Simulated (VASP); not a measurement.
Input of a VASP 6.6.1 run:

Contents of INCAR:

```
SYSTEM = C
  PREC = Accurate
  ENCUT = 600
  EDIFF = 1E-6
  ISMEAR = 0
  SIGMA = 0.1
  LREAL = .False.
  LASPH = .True.
  NELM = 120
  ALGO = Normal
  ISIF = 2
  LWAVE = .False.
  LCHARG = .False.
  NBANDS = 16
  GGA_COMPAT = .False.
```

File KPOINTS:

```
regular mesh
0
Gamma
  9 9 3
  0 0 0
```

The input POSCAR:

```
C
1.0
    1.2280479700     -2.1270618200      0.0000000000
    1.2280479700      2.1270618200      0.0000000000
    0.0000000000      0.0000000000      7.1732677600
C
4
Direct
    0.0833794600      0.9166205400      0.7531376000
    0.5833794600      0.4166205400      0.2468624000
    0.9166205400      0.0833794600      0.2468624000
    0.4166205400      0.5833794600      0.7531376000
```

Potentials or basis: VASP PAW LDA potentials, release 64 (C).

Launch:

```console
$ cat potpaw_LDA.64/C/POTCAR > POTCAR
$ mpirun -np 1 vasp_std > vasp.out
```

(1) Estimate the pressure.

(2) What does it give for the largest force?

## Answers

(1) -3.6 GPa.

(2) 0.028 eV/Å.

Caveat: the cell stands under tension.

Timing: the LDA single point behind this (4 atoms in its input) needed 14 s of wall time on one MPI rank of Intel Xeon Platinum 8488C (Sapphire Rapids). The host was shared with other jobs.
